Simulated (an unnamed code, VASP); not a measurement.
# One calculation of YN, two programs

Contents of INCAR:

```
ALGO = Normal
EDIFF = 1E-6
ENCUT = 600
GGA = PS
GGA_COMPAT = F
ISIF = 2
ISMEAR = -1
LASPH = T
LCHARG = T
LELF = T
LREAL = F
LVHAR = T
LWAVE = F
NBANDS = 15
NELM = 120
PREC = Accurate
SIGMA = 0.05
```

File KPOINTS:

```
k-points
0
Gamma
  9 9 9
```

POSCAR

```
YN
1.0
    0.0000000000      2.4385000000      2.4385000000
    2.4385000000      0.0000000000      2.4385000000
    2.4385000000      2.4385000000      0.0000000000
Y N
1 1
Direct
    0.0000000000      0.0000000000      0.0000000000
    0.5000000000      0.5000000000      0.5000000000
```

File input.yaml:

```yaml
crystal:
  lattice:
    - [0.0, 2.4385, 2.4385]
    - [2.4385, 0.0, 2.4385]
    - [2.4385, 2.4385, 0.0]
  atoms:
    - { symbol: "Y", position: [0.0, 0.0, 0.0] }
    - { symbol: "N", position: [0.5, 0.5, 0.5] }
kpoints:
  mp_grid: { grid: [9, 9, 9] }
  band_path:
    path:
      - [0.0, 0.0, 0.0]
      - [0.5, 0.0, 0.5]
      - [0.5, 0.25, 0.75]
      - [0.375, 0.375, 0.75]
      - [0.0, 0.0, 0.0]
      - [0.5, 0.5, 0.5]
      - [0.625, 0.25, 0.625]
      - [0.5, 0.25, 0.75]
    npoints: 8
scf:
  occupations: { method: fermi_dirac, width: 0.05 }
hamiltonian:
  xc: pbesol
  pseudopotentials: { kind: all_electron, datasets: crystal }
output:
  forces: true
  stress: true
  eigenvalues: true
```

Alike in both runs: functional PBEsol; k mesh 9 × 9 × 9; occupations fermi-dirac, width 0.05 eV; no spin polarisation.

|  | VASP | unnamed code |
| --- | --- | --- |
| version | VASP 6.6.1 | unnamed code |
| potentials or method | VASP PAW PBE potentials, release 64 (Y_sv, N), cutoff 600 eV | all-electron PAW datasets made for the crystal |
| task | single point | band structure |

|  | VASP | unnamed code | unnamed code less VASP |
| --- | --- | --- | --- |
| gap on the k mesh at the Fermi level (eV) | 0.16 | 0.16 | +0.002 |
| least direct gap on the mesh (eV) | 0.56 | 0.56 | +0.002 |
| pressure (GPa) | -2.3 | -2.1 | +0.24 |

VASP's potentials were made for PBE, not for PBEsol. The unnamed code ran all-electron here, and VASP with PAW potentials.

Run times:

- unnamed code: 10 s of wall time on 1 thread of an Arm Neoverse N1, started by `dft run input.yaml --threads 1 --pin off --max-ram 3072MiB --backend cpu --events-out ev --progress --plain --runs-dir out`.

Each run was timed once on a shared host, so it is rough. A run may also have computed things that aren't shown. The unnamed code was a development build. These times show the scale of the cost.
